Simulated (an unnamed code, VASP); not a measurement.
Ca in VASP and in the unnamed code

INCAR

```
PREC     = Accurate       # precision mode
ENCUT    = 520            # plane-wave cutoff, eV
EDIFF    = 1E-6           # SCF threshold, eV
ISMEAR   = 0              # smearing method
SIGMA    = 0.15           # smearing width, eV
LREAL    = F              # projectors in reciprocal space
LASPH    = T              # aspherical terms in the spheres
NELM     = 60             # most SCF steps
ALGO     = Normal         # electronic algorithm
ISIF     = 2              # what is computed and relaxed
LWAVE    = F              # write WAVECAR
LCHARG   = F              # write CHGCAR
NBANDS   = 11             # bands
```

The input KPOINTS:

```
Automatic mesh
0
Gamma
  14 14 14
```

POSCAR

```
Ca
1.0
    0.0000000000      2.7942000000      2.7942000000
    2.7383160000      0.0000000000      2.7942000000
    2.7383160000      2.7942000000      0.0000000000
Ca
1
Direct
    0.0000000000      0.0000000000      0.0000000000
```

Input for the unnamed code:

```yaml
crystal:
  lattice:
    - [0.0, 2.7942, 2.7942]
    - [2.738316, 0.0, 2.7942]
    - [2.738316, 2.7942, 0.0]
  atoms:
    - { symbol: Ca, position: [0.0, 0.0, 0.0] }
basis:
  ecutwfc: 420
kpoints:
  mp_grid: { grid: [14, 14, 14] }
hamiltonian:
  xc: lda
scf:
  occupations: { method: gaussian, width: 0.15 }
output:
  forces: true
  stress: true
  eigenvalues: true
```

Change from the starting cell: strain -0.0200 x Voigt [1, 0, 0, 0, 0, 0], atoms carried along.

Alike in both runs: task single point; functional LDA; k mesh 14 × 14 × 14; occupations gaussian, width 0.15 eV; no spin polarisation.

|  | VASP | unnamed code |
| --- | --- | --- |
| version | VASP 6.6.1 | unnamed code |
| potentials or method | VASP PAW LDA potentials, release 64 (Ca_sv) | scalar-relativistic, plane waves, PAW |
| plane-wave cutoff (eV) | 520 | 420 |
| valence electrons in the cell | 10 | 10 |

|  | VASP | unnamed code | unnamed code less VASP |
| --- | --- | --- | --- |
| gap on the k mesh at the Fermi level (eV) | none | none | - |
| pressure (GPa) | -1.9 | -1.9 | +0.01 |
| traceless stress, the component that is largest in VASP (GPa) | 0.09 | 0.09 | 0.000 |

LDA's correlation is that of Perdew and Zunger in VASP and of Perdew and Wang (1992) in the unnamed code. A gap of «none» marks a metal or a gap that the smearing closes.

Cost of the runs:

|  | VASP | unnamed code |
| --- | --- | --- |
| wall time | not given | 4.9 s |
| run on | 1 core | 1 thread |
| processor | Intel Xeon 8259CL | not recorded |
| launch command | `mpirun -np 1 vasp_std > vasp.out` | `dft run input.yaml --threads 1 --pin off --max-ram 1228MiB --backend cpu --events-out ev --progress --plain --runs-dir out` |

Each run was timed once on a shared host, so it is rough. A run may also have computed things that aren't shown. The unnamed code was a development build.
